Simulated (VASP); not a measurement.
# C (P6_3/mmc) in VASP: settings compared

C is run at these levels: revPBE+D3(BJ), PBEsol+D3(BJ); tasks: single point.

Everything below comes from runs of VASP 6.6.1. Logs are shortened: lines on timing, memory, paths and dates and some standing lists are left out, and cuts for length are marked.

### 1 The cell of the first run

It takes space group P6_3/mmc (No. 194, hexagonal). Conventional cell: a = 2.476 Å, b = 2.476 Å, c = 6.019 Å, α = 90.00°, β = 90.00°, γ = 120.00°. C (site symmetry -6m2) has 3 C at 1.43 Å within 1.9 Å. Within 1.9 Å of C (site symmetry -6m2) lie 3 C at 1.43 Å.

### 2 Single point, revPBE+D3(BJ)

Contents of INCAR:

```
SYSTEM = C
PREC = Accurate
ENCUT = 600
EDIFF = 1E-6
ISMEAR = 0
SIGMA = 0.15
LREAL = .False.
LASPH = .True.
NELM = 120
ALGO = Normal
ISIF = 2
LWAVE = .False.
LCHARG = .False.
GGA = RE
IVDW = 12
NBANDS = 16
GGA_COMPAT = .False.
```

Contents of KPOINTS:

```
regular mesh
0
Gamma
  21 21 8
  0 0 0
```

Contents of POSCAR:

```
C
1.0
    2.4759358948      0.0000000000      0.0000000000
   -1.2379679474      2.1442233831      0.0000000000
    0.0000000000      0.0000000000      6.0185049732
C
4
Direct
    0.0000000000      0.0000000000      0.0025000000
    0.0000000000      0.0000000000      0.5025000000
    0.3333333333      0.6666666667      0.0025000000
    0.6666666667      0.3333333333      0.5025000000
```

Potentials or basis: VASP PAW PBE potentials, release 64 (C).

Command:

```bash
$ cat potpaw_PBE.64/C/POTCAR > POTCAR
$ mpirun -np 1 vasp_std > vasp.out
```

OUTCAR:

```text
SYSTEM = C
   PREC = Accurate
   ENCUT = 600
   EDIFF = 1E-6
   ISMEAR = 0
   LREAL = .False.
   LASPH = .True.
   NELM = 120
   ISIF = 2
   GGA = RE
   IVDW = 12
 IVDW          = 12

 ion  position               nearest neighbor table
   1  0.000  0.000  0.002-   3 1.43   3 1.43   3 1.43
   2  0.000  0.000  0.502-   4 1.43   4 1.43   4 1.43
   3  0.333  0.667  0.002-   1 1.43   1 1.43   1 1.43
   4  0.667  0.333  0.502-   2 1.43   2 1.43   2 1.43

  LATTYP: Found a hexagonal cell.
 ALAT       =     2.4759358948
 C/A-ratio  =     2.4308000000

  Lattice vectors:

 A1 = (   2.4759358948,   0.0000000000,   0.0000000000)
 A2 = (  -1.2379679474,   2.1442233831,   0.0000000000)
 A3 = (   0.0000000000,   0.0000000000,   6.0185049732)

Analysis of symmetry for initial positions (statically):
=====================================================================
 Subroutine PRICEL returns:
 Original cell was already a primitive cell.

 Routine SETGRP: Setting up the symmetry group for a
 hexagonal supercell.

 Subroutine GETGRP returns: Found 24 space group operations
 (whereof  6 operations were pure point group operations)
 out of a pool of 24 trial point group operations.

The static configuration has the point symmetry C_3v.
 The point group associated with its full space group is D_6h.

Analysis of symmetry for dynamics (positions and initial velocities):
=====================================================================
 Subroutine PRICEL returns:
 Original cell was already a primitive cell.

 Routine SETGRP: Setting up the symmetry group for a
 hexagonal supercell.

 Subroutine GETGRP returns: Found 24 space group operations
 (whereof  6 operations were pure point group operations)
 out of a pool of 24 trial point group operations.

The dynamic configuration has the point symmetry C_3v.
 The point group associated with its full space group is D_6h.

 Subroutine INISYM returns: Found 24 space group operations
 (whereof  6 operations are pure point group operations),
 and found     1 'primitive' translations

----------------------------------------------------------------------------------------

                                     Primitive cell

  volume of cell :      31.9520

  direct lattice vectors                    reciprocal lattice vectors
     2.475935895  0.000000000  0.000000000     0.403887678  0.233184660  0.000000000
    -1.237967947  2.144223383  0.000000000     0.000000000  0.466369319  0.000000000
     0.000000000  0.000000000  6.018504973     0.000000000  0.000000000  0.166154220

  length of vectors
     2.475935895  2.475935895  6.018504973     0.466369319  0.466369319  0.166154220

  position of ions in fractional coordinates (direct lattice)
     0.000000000  0.000000000  0.002500000
     0.000000000  0.000000000  0.502500000
     0.333333333  0.666666667  0.002500000
     0.666666667  0.333333333  0.502500000

  ion indices of the primitive-cell ions
   primitive index   ion index
                 1           1
                 2           2
                 3           3
                 4           4

----------------------------------------------------------------------------------------

 KPOINTS: regular mesh

Automatic generation of k-mesh.
 Grid dimensions read from file:
 generate k-points for:   21   21    8

 Generating k-lattice:

  Cartesian coordinates                     Fractional coordinates (reciprocal lattice)
     0.019232747  0.011104031  0.000000000     0.047619048  0.000000000  0.000000000
     0.000000000  0.022208063  0.000000000     0.000000000  0.047619048  0.000000000
     0.000000000  0.000000000  0.020769278     0.000000000  0.000000000  0.125000000

  Length of vectors
     0.022208063  0.022208063  0.020769278

  Shift w.r.t. Gamma in fractional coordinates (k-lattice)
     0.000000000  0.000000000  0.000000000

 Subroutine IBZKPT returns following result:
 ===========================================

 Found    240 irreducible k-points:

 Following reciprocal coordinates:
            Coordinates               Weight
  0.000000  0.000000  0.000000      1.000000
  0.047619 -0.000000  0.000000      6.000000
  0.095238  0.000000  0.000000      6.000000
  0.142857  0.000000  0.000000      6.000000
  0.190476  0.000000  0.000000      6.000000
  0.238095  0.000000  0.000000      6.000000
[... 16 lines left out ...]
  0.142857  0.095238  0.000000     12.000000
  0.190476  0.095238  0.000000     12.000000
 [... further k-points ...]
   k-points           NKPTS =    240   k-points in BZ     NKDIM =    240   number of bands    NBANDS=     16
   number of dos      NEDOS =    301   number of ions     NIONS =      4
   total plane-waves  NPLWV =  19200
   dimension x,y,z NGX =    20 NGY =   20 NGZ =   48
   dimension x,y,z NGXF=    40 NGYF=   40 NGZF=   96
   ions per type =               4
   NGX,Y,Z   is equivalent  to a cutoff of  13.43, 13.43, 13.26 a.u.
   NGXF,Y,Z  is equivalent  to a cutoff of  26.86, 26.86, 26.52 a.u.
 SYSTEM =  C
   PREC   = accura    normal or accurate (medium, high low for compatibility)
   ISTART =      0    job   : 0-new  1-cont  2-samecut
   ICHARG =      2    charge: 1-file 2-atom 10-const
   ISPIN  =      1    spin polarized calculation?
   LNONCOLLINEAR =      F non collinear calculations
   LSORBIT =      F    spin-orbit coupling
   LASPH  =      T    aspherical Exc in radial PAW
   ENCUT  =  600.0 eV  44.10 Ry    6.64 a.u.   4.95  4.95 12.02*2*pi/ulx,y,z
   NELM   =    120;   NELMIN=  2; NELMDL= -5     # of ELM steps
   EDIFF  = 0.1E-05   stopping-criterion for ELM
   LREAL  =      F    real-space projection
   EDIFFG = 0.1E-04   stopping-criterion for IOM
   NSW    =      0    number of steps for IOM
   IBRION =     -1    ionic relax: 0-MD 1-quasi-New 2-CG
   NFREE  =      0    steps in history (QN), initial steepest desc. (CG)
   ISIF   =      2    stress and relaxation
   ISYM   =      2    0-nonsym 1-usesym 2-fastsym
   POTIM  = 0.5000    time-step for ionic-motion
   TEBEG  =    0.0;   TEEND  =   0.0 temperature during run
   PSTRESS=    0.0 pullay stress
   NELECT =      16.0000    total number of electrons
   NUPDOWN=      -1.0000    fix difference up-down
   EMIN   =  10.00;   EMAX   =-10.00  energy-range for DOS
   EFERMI =   0.00;   METHOD = LEGACY
   ISMEAR =     0;   SIGMA  =   0.15  broadening in eV -4-tet -1-fermi 0-gaus
   EFERMI_NEDOS =   21; number of points for ismear=-14 and -15
   IALGO  =     38    algorithm
   IMIX   =      4    mixing-type and parameters
     AMIX     =   0.40;   BMIX     =  1.00
     AMIX_MAG =   1.60;   BMIX_MAG =  1.00
  volume/ion in A,a.u.               =       7.99        53.91
  Fermi-wavevector in a.u.,A,eV,Ry     =   1.300016  2.456675 22.994424  1.690042
  Thomas-Fermi vector in A             =   2.431243
   LORBIT       =      0    0 simple, 1 ext, 2 COOP (PROOUT), +10 PAW based schemes
   GGA     = RE    functional components
   LHFCALC =     F    Hartree Fock is set to
   AEXX    =    0.0000 exact exchange contribution
   IVDW    =    12    specifies the selected vdW correction
   LEPSILON=     F    determine dielectric tensor
   LRPA    =     F    only Hartree local field effects (RPA)
 non-spin polarized calculation
 Gauss-broadening in eV      SIGMA  =   0.15
  energy-cutoff  :      600.00
  volume of cell :       31.95
 maximum number of plane-waves:      1098
 NGX is ok and might be reduce to    20

 number of electron      16.0000000 magnetization

 Free energy of the ion-electron system (eV)
  ---------------------------------------------------
  ext. energy  EPLUGINS =         0.00000000
  ---------------------------------------------------
  free energy    TOTEN  =       -35.18548514 eV

  energy without entropy =      -35.18464925  energy(sigma->0) =      -35.18506720

 E-fermi :   5.6648     XC(G=0): -10.9129

 val. band max:        5.6633301604   @ k =   0.3333   0.3333   0.2500
 cond. band min:       5.6679372887   @ k =   0.3333   0.3333   0.5000
 fundamental gap:      0.0046071283
 Fermi energy:         5.6648389041

 k-point     1 :       0.0000    0.0000    0.0000
  band No.  band energies     occupation
      1     -14.0805      2.00000
      2     -13.4277      2.00000
      3      -3.2522      2.00000
      4       0.0116      2.00000
      5       2.6850      2.00000
      6       2.6850      2.00000
[... 8 lines left out ...]
     15      17.2928      0.00000
     16      17.6475      0.00000

 k-point     2 :       0.0476   -0.0000    0.0000
  band No.  band energies     occupation
      1     -14.0262      2.00000
      2     -13.3753      2.00000
      3      -3.1867      2.00000
      4       0.0707      2.00000
      5       2.4559      2.00000
      6       2.5253      2.00000
[... 8 lines left out ...]
     15      17.1152      0.00000
     16      17.7476      0.00000

 k-point     3 :       0.0952    0.0000    0.0000
  band No.  band energies     occupation
      1     -13.8635      2.00000
      2     -13.2181      2.00000
      3      -2.9905      2.00000
      4       0.2472      2.00000
      5       1.8175      2.00000
      6       1.9208      2.00000
[... 8 lines left out ...]
     15      16.6048      0.00000
     16      18.0652      0.00000

 k-point     4 :       0.1429    0.0000    0.0000
  band No.  band energies     occupation
      1     -13.5931      2.00000
      2     -12.9569      2.00000
      3      -2.6647      2.00000
      4       0.5387      2.00000
      5       0.8769      2.00000
      6       1.0218      2.00000
[... 8 lines left out ...]
     15      15.9494      0.00000
     16      18.5964      0.00000

 k-point     5 :       0.1905    0.0000    0.0000
  band No.  band energies     occupation
      1     -13.2159      2.00000
      2     -12.5926      2.00000
      3      -2.2118      2.00000
      4      -0.2562      2.00000
      5      -0.0660      2.00000
      6       0.9404      2.00000
[... 8 lines left out ...]
     15      17.2286      0.00000
     16      19.2665      0.00000

 k-point     6 :       0.2381    0.0000    0.0000
  band No.  band energies     occupation
      1     -12.7336      2.00000
      2     -12.1265      2.00000
      3      -1.6357      2.00000
      4      -1.4938      2.00000
      5      -1.2584      2.00000
      6       0.7734      2.00000
[... 8 lines left out ...]
     15      18.6952      0.00000
     16      19.9512      0.00000
[... 267 lines left out ...]
 k-point    21 :       0.4762    0.0476    0.0000
  band No.  band energies     occupation
      1      -8.6929      2.00000
      2      -8.4426      2.00000
      3      -7.4728      2.00000
      4      -7.2928      2.00000
      5      -0.8974      2.00000
      6      -0.7355      2.00000
[... 8 lines left out ...]
     15      20.9927      0.00000
     16      21.4811      0.00000

 k-point    22 :       0.0952    0.0952    0.0000
  band No.  band energies     occupation
      1     -13.4313      2.00000
      2     -12.8006      2.00000
      3      -2.4700      2.00000
      4       0.5502      2.00000
      5       0.6454      2.00000
      6       0.7122      2.00000
[... 8 lines left out ...]
     15      15.8959      0.00000
     16      19.1724      0.00000

 k-point    23 :       0.1429    0.0952    0.0000
  band No.  band energies     occupation
      1     -13.0549      2.00000
      2     -12.4370      2.00000
      3      -2.0187      2.00000
      4      -0.4125      2.00000
      5      -0.2744      2.00000
      6       0.7771      2.00000
[... 8 lines left out ...]
     15      16.6569      0.00000
     16      20.1598      0.00000

 k-point    24 :       0.1905    0.0952    0.0000
  band No.  band energies     occupation
      1     -12.5736      2.00000
      2     -11.9721      2.00000
      3      -1.5376      2.00000
      4      -1.4443      2.00000
      5      -1.3370      2.00000
      6       0.1878      2.00000
[... 8 lines left out ...]
     15      17.7604      0.00000
     16      20.1316      0.00000

 [... further k-points ...]

------------------------ aborting loop because EDIFF is reached ----------------------------------------

 Edisp (eV)   -1.43366

 E8    (eV) :    -0.8271

  FORCE on cell =-STRESS in cart. coord.  units (eV):
  Direction    XX          YY          ZZ          XY          YZ          ZX
  --------------------------------------------------------------------------------------
  -------------------------------------------------------------------------------------
  Total      -0.65828    -0.65828     0.87678    -0.00000    -0.00000     0.00000
  in kB     -33.00817   -33.00817    43.96464    -0.00000    -0.00000     0.00000
  external pressure =       -7.35 kB  Pullay stress =        0.00 kB

 VOLUME and BASIS-vectors are now :
 -----------------------------------------------------------------------------
  energy-cutoff  :      600.00
  volume of cell :       31.95
      direct lattice vectors                 reciprocal lattice vectors
     2.475935895  0.000000000  0.000000000     0.403887678  0.233184660  0.000000000
    -1.237967947  2.144223383  0.000000000     0.000000000  0.466369319  0.000000000
     0.000000000  0.000000000  6.018504973     0.000000000  0.000000000  0.166154220

 POSITION                                       TOTAL-FORCE (eV/Angst)
 -----------------------------------------------------------------------------------
      0.00000      0.00000      0.01505         0.000000     -0.000000      0.000000
      0.00000      0.00000      3.02430        -0.000000      0.000000      0.000000
     -0.00000      1.42948      0.01505         0.000000      0.000000      0.000000
      1.23797      0.71474      3.02430        -0.000000      0.000000     -0.000000
 -----------------------------------------------------------------------------------
    total drift:                               -0.000000     -0.000000      0.000020

  FREE ENERGIE OF THE ION-ELECTRON SYSTEM (eV)
  ---------------------------------------------------
  free  energy   TOTEN  =       -36.6191489135 eV

  energy  without entropy=      -36.6183130227  energy(sigma->0) =      -36.61873097
```

Run time: 2.5 min. Hardware: 1 thread of Oxide Virtual Turin-like, shared host; peak memory 0.21 GiB.

What came out:

* Free energy: -36.6191 eV
* Pressure: -0.7 GPa
* Band gap on the k mesh: zero (bands 8 and 9 overlap by 0.09 eV)
* Dispersion energy per atom: -0.358 eV

Levels at points of the mesh, in eV from the Fermi level:
```csv
k point,band 4,band 5,band 6,band 7,band 8,band 9,band 10,band 11,band 12,band 13
"(0.00, 0.00, 0.00)",-5.65,-2.98,-2.98,-2.93,-2.93,5.70,8.25,8.25,8.38,8.38
"(0.00, 0.00, 0.50)",-7.47,-2.95,-2.95,-2.95,-2.95,8.31,8.31,8.31,8.31,9.30
```

Caveat: the stress differs along the axes, from -3 to 4 GPa; the PAW data sets were made with another functional, which shifts forces and pressure a little.

### 3 Single point, PBEsol+D3(BJ)

This run uses another cell than the first one, of 8.61 Å³/atom.

Contents of INCAR:

```
PREC = Accurate
ENCUT = 600
EDIFF = 1E-6
ISMEAR = 0
SIGMA = 0.15
LREAL = F
LASPH = T
NELM = 120
ALGO = Normal
ISIF = 2
LWAVE = F
LCHARG = F
GGA = PS
IVDW = 12
ISYM = 0
NBANDS = 16
GGA_COMPAT = F
```

Contents of KPOINTS:

```
Automatic mesh
0
Gamma
  21 21 8
```

Contents of POSCAR:

```
C
1.0
    2.3611836932      0.0000000000      0.0000000000
   -1.1805918466      2.0448450613      0.0000000000
    0.0000000000      0.0000000000      7.1307747534
C
4
Direct
    0.0000000000      0.0000000000      0.0025000000
    0.0000000000      0.0000000000      0.5025000000
    0.3333333333      0.6666666667      0.0025000000
    0.6666666667      0.3333333333      0.5025000000
```

Potentials or basis: VASP PAW PBE potentials, release 64 (C).

Command:

```bash
$ cat potpaw_PBE.64/C/POTCAR > POTCAR
$ mpirun -np 1 vasp_std > vasp.out
```

It took 25 min on 1 thread of Oxide Virtual Turin-like, shared host; peak memory 0.84 GiB.

The run converged. Its results:

```yaml
Free_energy: -38.4788 eV
Pressure: 39.3 GPa
Band_gap_on_the_k_mesh: zero (bands 8 and 9 overlap by 0.01 eV)
Dispersion_energy_per_atom: -0.099 eV
```

Stress tensor (GPa, compression positive):
```
60.00  0.00  0.00
 0.00 60.00  0.00
 0.00  0.00 -2.20
```

Levels at points of the mesh, in eV from the Fermi level:
| k point | band 4 | band 5 | band 6 | band 7 | band 8 | band 9 | band 10 | band 11 | band 12 | band 13 |
| --- | --- | --- | --- | --- | --- | --- | --- | --- | --- | --- |
| (0.00, 0.00, 0.00) | -7.83 | -2.91 | -2.91 | -2.90 | -2.90 | 3.14 | 8.54 | 9.19 | 9.19 | 9.21 |
| (0.00, 0.00, 0.50) | -8.58 | -2.91 | -2.91 | -2.91 | -2.91 | 5.33 | 5.33 | 9.20 | 9.20 | 9.20 |

Caveat: the stress differs along the axes, from -2 to 60 GPa; the PAW data sets were made with another functional, which shifts forces and pressure a little.
